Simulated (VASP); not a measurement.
**Au: single point with PBEsol**

The system is Au.

```
Au
1.0
     1.34190   -2.33160    0.00000
     1.34190    2.33160    0.00000
     0.00000    0.00000    4.46655
Au
2
Direct
  0.66620 0.33380 0.25000
  0.33380 0.66620 0.75000
```

This isn't the form of Au at room conditions, which is fcc.

* Program: VASP 6.6.1
* Task: single point
* Functional: PBEsol
* Potentials or basis: VASP PAW PBE potentials, release 64 (Au)
* Cutoff: 520 eV
* k mesh: 18 × 18 × 10
* Occupations: gaussian, width 0.1 eV
* Spin: no spin polarisation

```yaml
Pressure: 59.7 GPa
Band_gap_on_the_k_mesh: zero (bands 11 and 12 overlap by 8.21 eV)
```

Levels at points of the mesh, in eV from the Fermi level:
| k point | band 8 | band 9 | band 10 | band 11 | band 12 | band 13 | band 14 | band 15 |
| --- | --- | --- | --- | --- | --- | --- | --- | --- |
| (0.00, 0.00, 0.00) | -4.51 | -4.48 | -2.49 | -2.48 | -2.23 | 3.90 | 14.07 | 15.67 |
| (0.50, 0.00, 0.00) | -2.07 | -2.06 | -1.78 | 0.38 | 2.03 | 6.37 | 8.08 | 8.96 |
| (0.50, 0.50, 0.00) | -2.07 | -2.07 | -1.78 | 0.38 | 1.98 | 6.35 | 8.10 | 8.90 |
| (0.00, 0.00, 0.50) | -5.90 | -3.14 | -3.14 | -3.12 | -3.12 | 12.06 | 12.06 | 14.71 |
| (0.50, 0.00, 0.50) | -3.03 | -1.89 | -1.89 | -0.02 | -0.02 | 5.13 | 5.13 | 14.08 |
| (0.50, 0.50, 0.50) | -3.01 | -1.90 | -1.90 | -0.06 | -0.06 | 5.10 | 5.10 | 14.03 |

Wall time 2.4 min on 1 thread of Intel(R) Xeon(R) Platinum 8488C (Sapphire Rapids), with other jobs on the host, peak memory 0.33 GiB.

Caveat: the cell stands under pressure; the PAW data sets were made with another functional, which shifts forces and pressure a little; spin-orbit coupling is left out, which moves the levels of the heavy elements.
